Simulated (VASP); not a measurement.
# SnGeH in VASP: a series of runs

The runs below take SnGeH through single point, with PBE+D3(BJ).

Program: VASP 6.6.1. These are calculated values, not measurements. Logs are shortened: lines on timing, memory, paths and dates and some standing lists are left out, and cuts for length are marked.

### 1 The cell of the first run

The cell holds a slab with vacuum, 3 atoms: a = 4.338 Å, b = 4.338 Å, c = 18.077 Å, α = 90.00°, β = 90.00°, γ = 120.00°.

### 2 Single point, PBE+D3(BJ), collinear spin

The input, INCAR:

```
SYSTEM = SnGeH
PREC     = Accurate       ! precision mode
ENCUT    = 410            ! plane-wave cutoff, eV
EDIFF    = 1E-6           ! SCF threshold, eV
ISMEAR   = 0              ! smearing method
SIGMA    = 0.05           ! smearing width, eV
LREAL    = .False.        ! projectors in reciprocal space
LASPH    = .True.         ! aspherical terms in the spheres
NELM     = 200            ! most SCF steps
ALGO     = Normal         ! electronic algorithm
ISIF     = 2              ! what is computed and relaxed
LWAVE    = .False.        ! write WAVECAR
LCHARG   = .True.         ! write CHGCAR
ISPIN    = 2              ! spin polarisation
MAGMOM   = 0 0 1          ! initial moments
LORBIT   = 11             ! projections on sites
LDIPOL   = .True.       
IDIPOL   = 3            
DIPOL    = 0.5 0.5 0.311
GGA      = PE             ! functional
IVDW     = 12             ! dispersion correction
LELF     = .True.         ! ELF
LVHAR    = .True.       
LVACPOTAV= .True.       
NBANDS   = 26             ! bands
GGA_COMPAT= .False.      
NELMDL   = -8
```

The input, KPOINTS:

```
regular mesh
0
Gamma
  6 6 1
  0 0 0
```

The input, POSCAR:

```
SnGeH
1.0
    4.3384065700      0.0000000000      0.0000000000
   -2.1692032850      3.7571703016      0.0000000000
    0.0000000000      0.0000000000     18.0770936880
Ge Sn H
1 1 1
Direct
    0.3333333333      0.6666666667      0.2642622631
    0.6666666667      0.3333333333      0.2212745073
    1.0000000000      0.8888888889      0.4468137316
```

Potentials or basis: VASP PAW PBE potentials, release 64 (Ge_d, Sn_d, H).

Started as:

```console
cat potpaw_PBE.64/Ge_d/POTCAR potpaw_PBE.64/Sn_d/POTCAR potpaw_PBE.64/H/POTCAR > POTCAR
mpirun -np 1 vasp_std > vasp.out
```

OUTCAR:

```text
SYSTEM = SnGeH
   PREC = Accurate
   ENCUT = 410
   EDIFF = 1E-6
   ISMEAR = 0
   LREAL = .False.
   LASPH = .True.
   NELM = 200
   ISIF = 2
   ISPIN = 2
   LORBIT = 11
   GGA = PE
   IVDW = 12
   NELMDL = -8
 IVDW          = 12

 ion  position               nearest neighbor table
   1  0.333  0.667  0.264-   2 2.62   2 2.62   2 2.62
   2  0.667  0.333  0.221-   1 2.62   1 2.62   1 2.62
   3  0.000  0.889  0.447-

  LATTYP: Found a hexagonal cell.
 ALAT       =     4.3384065700
 C/A-ratio  =     4.1667587849

  Lattice vectors:

 A1 = (   4.3384065700,   0.0000000000,   0.0000000000)
 A2 = (  -2.1692032850,   3.7571703016,   0.0000000000)
 A3 = (   0.0000000000,   0.0000000000,  18.0770936880)

Analysis of symmetry for initial positions (statically):
=====================================================================
 Subroutine PRICEL returns:
 Original cell was already a primitive cell.

 Routine SETGRP: Setting up the symmetry group for a
 hexagonal supercell.

 Subroutine GETGRP returns: Found  1 space group operations
 (whereof  1 operations were pure point group operations)
 out of a pool of 24 trial point group operations.

The static configuration has the point symmetry C_1 .

Analysis of symmetry for dynamics (positions and initial velocities):
=====================================================================
 Subroutine PRICEL returns:
 Original cell was already a primitive cell.

 Routine SETGRP: Setting up the symmetry group for a
 hexagonal supercell.

 Subroutine GETGRP returns: Found  1 space group operations
 (whereof  1 operations were pure point group operations)
 out of a pool of 24 trial point group operations.

The dynamic configuration has the point symmetry C_1 .

Analysis of structural, dynamic, and magnetic symmetry:
=====================================================================
 Subroutine PRICEL returns:
 Original cell was already a primitive cell.

 Routine SETGRP: Setting up the symmetry group for a
 hexagonal supercell.

 Subroutine GETGRP returns: Found  1 space group operations
 (whereof  1 operations were pure point group operations)
 out of a pool of 24 trial point group operations.

The overall configuration has the point symmetry C_1 .

 Subroutine INISYM returns: Found  1 space group operations
 (whereof  1 operations are pure point group operations),
 and found     1 'primitive' translations

----------------------------------------------------------------------------------------

                                     Primitive cell

  volume of cell :     294.6590

  direct lattice vectors                    reciprocal lattice vectors
     4.338406570  0.000000000  0.000000000     0.230499374  0.133078876  0.000000000
    -2.169203285  3.757170302  0.000000000     0.000000000  0.266157752  0.000000000
     0.000000000  0.000000000 18.077093688     0.000000000  0.000000000  0.055318627

  length of vectors
     4.338406570  4.338406570 18.077093688     0.266157752  0.266157752  0.055318627

  position of ions in fractional coordinates (direct lattice)
     0.333333333  0.666666667  0.264262263
     0.666666667  0.333333333  0.221274507
     0.000000000  0.888888889  0.446813732

  ion indices of the primitive-cell ions
   primitive index   ion index
                 1           1
                 2           2
                 3           3

----------------------------------------------------------------------------------------

 KPOINTS: regular mesh

Automatic generation of k-mesh.
 Grid dimensions read from file:
 generate k-points for:    6    6    1

 Generating k-lattice:

  Cartesian coordinates                     Fractional coordinates (reciprocal lattice)
     0.038416562  0.022179813  0.000000000     0.166666667  0.000000000  0.000000000
     0.000000000  0.044359625  0.000000000     0.000000000  0.166666667  0.000000000
     0.000000000  0.000000000  0.055318627     0.000000000  0.000000000  1.000000000

  Length of vectors
     0.044359625  0.044359625  0.055318627

  Shift w.r.t. Gamma in fractional coordinates (k-lattice)
     0.000000000  0.000000000  0.000000000

 Subroutine IBZKPT returns following result:
 ===========================================

 Found     20 irreducible k-points:

 Following reciprocal coordinates:
            Coordinates               Weight
  0.000000  0.000000  0.000000      1.000000
  0.166667  0.000000  0.000000      2.000000
  0.000000  0.166667  0.000000      2.000000
 -0.166667  0.166667  0.000000      2.000000
  0.333333  0.000000  0.000000      2.000000
  0.000000  0.333333  0.000000      2.000000
[... 12 lines left out ...]
  0.500000 -0.166667  0.000000      2.000000
  0.333333  0.333333  0.000000      2.000000
   k-points           NKPTS =     20   k-points in BZ     NKDIM =     20   number of bands    NBANDS=     26
   number of dos      NEDOS =    301   number of ions     NIONS =      3
   total plane-waves  NPLWV = 108000
   dimension x,y,z NGX =    30 NGY =   30 NGZ =  120
   dimension x,y,z NGXF=    60 NGYF=   60 NGZF=  240
   ions per type =               1   1   1
   NGX,Y,Z   is equivalent  to a cutoff of  11.50, 11.50, 11.04 a.u.
   NGXF,Y,Z  is equivalent  to a cutoff of  22.99, 22.99, 22.07 a.u.
 SYSTEM =  SnGeH
   PREC   = accura    normal or accurate (medium, high low for compatibility)
   ISTART =      0    job   : 0-new  1-cont  2-samecut
   ICHARG =      2    charge: 1-file 2-atom 10-const
   ISPIN  =      2    spin polarized calculation?
   LNONCOLLINEAR =      F non collinear calculations
   LSORBIT =      F    spin-orbit coupling
   LASPH  =      T    aspherical Exc in radial PAW
   ENCUT  =  410.0 eV  30.13 Ry    5.49 a.u.   7.16  7.16 29.85*2*pi/ulx,y,z
   NELM   =    200;   NELMIN=  2; NELMDL= -8     # of ELM steps
   EDIFF  = 0.1E-05   stopping-criterion for ELM
   LREAL  =      F    real-space projection
   EDIFFG = 0.1E-04   stopping-criterion for IOM
   NSW    =      0    number of steps for IOM
   IBRION =     -1    ionic relax: 0-MD 1-quasi-New 2-CG
   NFREE  =      0    steps in history (QN), initial steepest desc. (CG)
   ISIF   =      2    stress and relaxation
   ISYM   =      2    0-nonsym 1-usesym 2-fastsym
   POTIM  = 0.5000    time-step for ionic-motion
   TEBEG  =    0.0;   TEEND  =   0.0 temperature during run
   PSTRESS=    0.0 pullay stress
   NELECT =      29.0000    total number of electrons
   NUPDOWN=      -1.0000    fix difference up-down
   EMIN   =  10.00;   EMAX   =-10.00  energy-range for DOS
   EFERMI =   0.00;   METHOD = LEGACY
   ISMEAR =     0;   SIGMA  =   0.05  broadening in eV -4-tet -1-fermi 0-gaus
   EFERMI_NEDOS =   21; number of points for ismear=-14 and -15
   IALGO  =     38    algorithm
   IMIX   =      4    mixing-type and parameters
     AMIX     =   0.40;   BMIX     =  1.00
     AMIX_MAG =   1.60;   BMIX_MAG =  1.00
  volume/ion in A,a.u.               =      98.22       662.82
  Fermi-wavevector in a.u.,A,eV,Ry     =   0.755848  1.428345  7.773085  0.571306
  Thomas-Fermi vector in A             =   1.853835
   LORBIT       =     11    0 simple, 1 ext, 2 COOP (PROOUT), +10 PAW based schemes
   GGA     = PE    functional components
   LHFCALC =     F    Hartree Fock is set to
   AEXX    =    0.0000 exact exchange contribution
   IVDW    =    12    specifies the selected vdW correction
   LEPSILON=     F    determine dielectric tensor
   LRPA    =     F    only Hartree local field effects (RPA)
 spin polarized calculation
 Gauss-broadening in eV      SIGMA  =   0.05
  energy-cutoff  :      410.00
  volume of cell :      294.66
 maximum number of plane-waves:      5588
 NGX is ok and might be reduce to    30
   NGX = 15   NGY = 15   NGZ = 59

 number of electron      28.9999978 magnetization       0.9999434

 dipolmoment           0.000000      0.000000      0.030172 electrons x Angstroem

 Free energy of the ion-electron system (eV)
  ---------------------------------------------------
  ext. energy  EPLUGINS =         0.00000000
  ---------------------------------------------------
  free energy    TOTEN  =        -8.48793230 eV

  energy without entropy =       -8.48786066  energy(sigma->0) =       -8.48789648

 E-fermi :  -2.4668     XC(G=0):  -2.8364

 val. band max:       -2.5589082734   @ k =   0.3333   0.3333   0.0000
 cond. band min:      -2.3732055657   @ k =   0.3333   0.3333   0.0000
 fundamental gap:      0.1857027077
 Fermi energy:        -2.4667665857

 spin component 1

 k-point     1 :       0.0000    0.0000    0.0000
  band No.  band energies     occupation
      1     -26.7342      1.00000
      2     -26.7188      1.00000
      3     -26.7188      1.00000
      4     -26.6741      1.00000
      5     -26.6741      1.00000
      6     -23.7884      1.00000
[... 18 lines left out ...]
     25       5.0322      0.00000
     26       5.9428      0.00000

 k-point     2 :       0.1667    0.0000    0.0000
  band No.  band energies     occupation
      1     -26.7346      1.00000
      2     -26.7188      1.00000
      3     -26.7186      1.00000
      4     -26.6741      1.00000
      5     -26.6740      1.00000
      6     -23.7847      1.00000
[... 18 lines left out ...]
     25       5.4421      0.00000
[... 492 lines left out ...]
     25       5.0942      0.00000
     26       5.3848      0.00000

 k-point    20 :       0.3333    0.3333    0.0000
  band No.  band energies     occupation
      1     -26.7357      1.00000
      2     -26.7189      1.00000
      3     -26.7180      1.00000
      4     -26.6780      1.00000
      5     -26.6701      1.00000
      6     -23.7698      1.00000
[... 18 lines left out ...]
     25       5.0122      0.00000
     26       5.1186      0.00000
 Fermi energy:        -2.4667665857

 spin component 2

 k-point     1 :       0.0000    0.0000    0.0000
  band No.  band energies     occupation
      1     -26.7342      1.00000
      2     -26.7187      1.00000
      3     -26.7185      1.00000
      4     -26.6732      1.00000
      5     -26.6731      1.00000
      6     -23.7865      1.00000
[... 18 lines left out ...]
     25       6.1026      0.00000
     26       6.5259      0.00000

 k-point     2 :       0.1667    0.0000    0.0000
  band No.  band energies     occupation
      1     -26.7346      1.00000
      2     -26.7186      1.00000
      3     -26.7184      1.00000
      4     -26.6732      1.00000
      5     -26.6730      1.00000
      6     -23.7828      1.00000
[... 18 lines left out ...]
     25       5.9508      0.00000
[... 492 lines left out ...]
     25       5.5456      0.00000
     26       5.7983      0.00000

 k-point    20 :       0.3333    0.3333    0.0000
  band No.  band energies     occupation
      1     -26.7357      1.00000
      2     -26.7187      1.00000
      3     -26.7178      1.00000
      4     -26.6770      1.00000
      5     -26.6692      1.00000
      6     -23.7679      1.00000
[... 18 lines left out ...]
     25       5.1101      0.00000
     26       5.5460      0.00000

------------------------ aborting loop because EDIFF is reached ----------------------------------------

 Edisp (eV)   -0.34598

 E8    (eV) :    -0.1646

  FORCE on cell =-STRESS in cart. coord.  units (eV):
  Direction    XX          YY          ZZ          XY          YZ          ZX
  --------------------------------------------------------------------------------------
  -------------------------------------------------------------------------------------
  Total      -0.14538    -0.14284    -0.23303     0.00232     0.00330     0.00074
  in kB      -0.79047    -0.77670    -1.26709     0.01259     0.01795     0.00401
  external pressure =       -0.94 kB  Pullay stress =        0.00 kB

 VOLUME and BASIS-vectors are now :
 -----------------------------------------------------------------------------
  energy-cutoff  :      410.00
  volume of cell :      294.66
      direct lattice vectors                 reciprocal lattice vectors
     4.338406570  0.000000000  0.000000000     0.230499374  0.133078876  0.000000000
    -2.169203285  3.757170302  0.000000000     0.000000000  0.266157752  0.000000000
     0.000000000  0.000000000 18.077093688     0.000000000  0.000000000  0.055318627

 POSITION                                       TOTAL-FORCE (eV/Angst)
 -----------------------------------------------------------------------------------
     -0.00000      2.50478      4.77709         0.000541      0.000396      0.041492
      2.16920      1.25239      4.00000        -0.000678     -0.000979     -0.002066
     -1.92818      3.33971      8.07709         0.000138      0.000583     -0.039426
 -----------------------------------------------------------------------------------
    total drift:                                0.000043     -0.000076     -0.000343

  FREE ENERGIE OF THE ION-ELECTRON SYSTEM (eV)
  ---------------------------------------------------
  free  energy   TOTEN  =        -8.8339073514 eV

  energy  without entropy=       -8.8338357115  energy(sigma->0) =       -8.83387153

 vacuum level on the upper side and lower side of the slab         2.044         1.710

 total charge

# of ion       s       p       d       tot
------------------------------------------
    1        1.197   1.104   9.988  12.288
    2        1.205   1.106   9.970  12.281
    3        0.380   0.000   0.000   0.380
--------------------------------------------------
tot          2.781   2.210  19.958  24.949

 magnetization (x)

# of ion       s       p       d       tot
------------------------------------------
    1        0.002  -0.001   0.000   0.001
    2        0.001   0.006  -0.000   0.007
    3        0.379   0.000   0.000   0.379
--------------------------------------------------
tot          0.381   0.005   0.000   0.387
```

It took 8.3 min on 1 thread of Oxide Virtual Turin-like, shared host; peak memory 0.47 GiB.

Results:

* Free energy: -8.8339 eV
* Largest force: 0.041 eV/Å
* Band gap on the k mesh: 0.19 eV
* Net moment: 1.00 μB per cell
* Site moments: Ge +0.00; Sn +0.01; H +0.38 μB
* Valence electrons inside the program's atomic spheres: Ge 12.29; Sn 12.28; H 0.38
* Dispersion energy per atom: -0.115 eV

Forces on the atoms (eV/Å):
```
Ge   0.001  0.000  0.041
Sn  -0.001 -0.001 -0.002
H    0.000  0.001 -0.039
```

Levels at points of the mesh, in eV from the valence-band top:
Spin up:
```csv
k point,band 13,band 14,band 15,band 16,band 17,band 18
"(0.00, 0.00, 0.00)",-2.96,-0.18,-0.18,0.51,2.39,3.74
"(0.50, 0.00, 0.00)",-2.94,-1.56,-0.98,0.76,1.74,4.69
"(0.00, 0.50, 0.00)",-2.94,-1.57,-0.97,0.76,1.75,4.63
"(0.50, 0.50, 0.00)",-2.94,-1.57,-0.96,0.74,1.73,4.78
```
Spin down:
```csv
k point,band 11,band 12,band 13,band 14,band 15,band 16,band 17,band 18
"(0.00, 0.00, 0.00)",-10.13,-3.24,-0.17,-0.17,0.43,1.95,3.30,3.75
"(0.50, 0.00, 0.00)",-8.41,-6.52,-1.56,-0.97,0.70,1.71,4.13,5.01
"(0.00, 0.50, 0.00)",-8.41,-6.52,-1.56,-0.97,0.71,1.70,4.23,4.94
"(0.50, 0.50, 0.00)",-8.41,-6.52,-1.56,-0.98,0.72,1.72,4.01,5.13
```

Caveat: spin-orbit coupling is left out, which moves the levels of the heavy elements.

### 3 Single point, PBE+D3(BJ), collinear spin

INCAR, as its differences from that of step 2:

```diff
@@ -12,3 +12,3 @@
 LWAVE    = .False.        ! write WAVECAR
-LCHARG   = .True.         ! write CHGCAR
+LCHARG   = .False.        ! write CHGCAR
 ISPIN    = 2              ! spin polarisation
@@ -21,5 +21,2 @@
 IVDW     = 12             ! dispersion correction
-LELF     = .True.         ! ELF
-LVHAR    = .True.       
-LVACPOTAV= .True.       
 NBANDS   = 26             ! bands
```

The input, KPOINTS:

```
Automatic mesh
0
Gamma
  6 6 1
  0 0 0
```

POSCAR, as its differences from that of step 2:

```diff
@@ -10,2 +10,2 @@
     0.6666666667      0.3333333333      0.2212745073
-    1.0000000000      0.8888888889      0.4468137316
+    0.5555555556      1.5555555556      0.4468137316
```

Potentials or basis: VASP PAW PBE potentials, release 64 (Ge_d, Sn_d, H).

Started as:

```console
cat potpaw_PBE.64/Ge_d/POTCAR potpaw_PBE.64/Sn_d/POTCAR potpaw_PBE.64/H/POTCAR > POTCAR
mpirun -np 1 vasp_std > vasp.out
```

Wall time 9.7 min (1 thread of Oxide Virtual Turin-like, shared host); peak memory 0.48 GiB.

The run converged. Its results:

```yaml
Free_energy: -8.8347 eV
Largest_force: 0.052 eV/Å
Band_gap_on_the_k_mesh: 0.15 eV
Net_moment: 1.00 μB per cell
Site_moments: Ge -0.00; Sn +0.01; H +0.38 μB
Valence_electrons_inside_the_program's_atomic_spheres: Ge 12.29; Sn 12.28; H 0.38
Dispersion_energy_per_atom: -0.115 eV
```

Forces on the atoms (eV/Å):
```
Ge  -0.006  0.004  0.051
Sn   0.012 -0.007 -0.005
H   -0.006  0.003 -0.046
```

Levels at points of the mesh, in eV from the valence-band top:
Spin up:
| k point | band 11 | band 12 | band 13 | band 14 | band 15 | band 16 | band 17 | band 18 | band 19 | band 20 |
| --- | --- | --- | --- | --- | --- | --- | --- | --- | --- | --- |
| (0.00, 0.00, 0.00) | -10.18 | -3.57 | -2.95 | -0.22 | -0.22 | 0.48 | 2.36 | 3.70 | 3.70 | 4.12 |
| (0.50, 0.00, 0.00) | -8.46 | -6.57 | -2.99 | -1.61 | -0.95 | 0.68 | 1.70 | 4.96 | 5.09 | 6.21 |
| (0.00, 0.50, 0.00) | -8.46 | -6.57 | -2.99 | -1.61 | -0.95 | 0.69 | 1.71 | 4.80 | 5.19 | 6.22 |
| (0.50, 0.50, 0.00) | -8.46 | -6.57 | -2.96 | -1.61 | -1.02 | 0.75 | 1.69 | 4.65 | 5.51 | 6.18 |
Spin down:
| k point | band 12 | band 13 | band 14 | band 15 | band 16 | band 17 |
| --- | --- | --- | --- | --- | --- | --- |
| (0.00, 0.00, 0.00) | -3.29 | -0.22 | -0.21 | 0.37 | 1.74 | 3.04 |
| (0.50, 0.00, 0.00) | -6.55 | -1.60 | -1.04 | 0.69 | 1.67 | 3.38 |
| (0.00, 0.50, 0.00) | -6.55 | -1.60 | -1.04 | 0.68 | 1.65 | 3.46 |
| (0.50, 0.50, 0.00) | -6.56 | -1.60 | -1.01 | 0.62 | 1.68 | 3.51 |

Caveat: spin-orbit coupling is left out, which moves the levels of the heavy elements.

(Continued in part 2 of 2.)
